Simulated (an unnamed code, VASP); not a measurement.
# Two plane-wave programs on ScBiO3

```xyz
10
Lattice="2.8565 1.6492 4.7689 -2.8565 1.6492 4.7689 0.0000 -3.2985 4.7689" Properties=species:S:1:pos:R:3 pbc="T T T"
Sc    0.0000    0.0000    3.1156
Sc    0.0000    0.0000   10.2689
Bi    0.0000    0.0000   -0.2782
Bi    0.0000    0.0000    6.8752
O    -1.2286    2.0322    6.5816
O    -1.6280    0.3830    8.9660
O     1.1456    1.2184    8.9660
O     2.3742    0.0479    6.5816
O    -1.1456   -2.0801    6.5816
O     0.4823   -1.6013    8.9660
```

Change from the starting cell: polar distortion scaled by 0.40.

Alike in both runs: task single point; functional LDA; k mesh 6 × 6 × 6; no spin polarisation.

|  | VASP | unnamed code |
| --- | --- | --- |
| version | VASP 6.6.1 | unnamed code |
| potentials or method | VASP PAW LDA potentials, release 64 (Sc_sv, Bi_d, O), cutoff 600 eV | scalar-relativistic, plane waves, PAW |
| occupations | gaussian, width 0.01 eV | fixed |
| valence electrons in the cell | 88 | 88 |

|  | VASP | unnamed code | unnamed code less VASP |
| --- | --- | --- | --- |
| gap on the k mesh at the Fermi level (eV) | 2.30 | 2.31 | +0.017 |
| least direct gap on the mesh (eV) | 2.34 | 2.36 | +0.021 |
| pressure (GPa) | -9.1 | -9.9 | -0.73 |
| traceless stress, the component that is largest in VASP (GPa) | -1.66 | -1.51 | +0.153 |
| rms of the force components (eV/Å) | 0.363 | 0.361 | -0.0018 |

LDA's correlation is that of Perdew and Zunger in VASP and of Perdew and Wang (1992) in the unnamed code. Atom by atom the forces differ by 0.007 eV/Å (rms over components).

Spin-orbit coupling is off throughout.

Time and hardware:

|  | VASP | unnamed code |
| --- | --- | --- |
| wall time | not given | 11 s |
| run on | 1 core | 8 threads |
| processor | Intel Xeon 8259CL | Intel Xeon Platinum 8124M (Skylake/Cascade Lake) |
| launch command | `mpirun -np 1 vasp_std > vasp.out` | `dft run input.yaml --threads 8 --pin off --max-ram 22528MiB --backend cpu --events-out ev --progress --plain --runs-dir out` |

Each time is that of a single run on a host shared with other jobs, which can slow it. A time includes anything else that the run computed. The unnamed code was a development build.
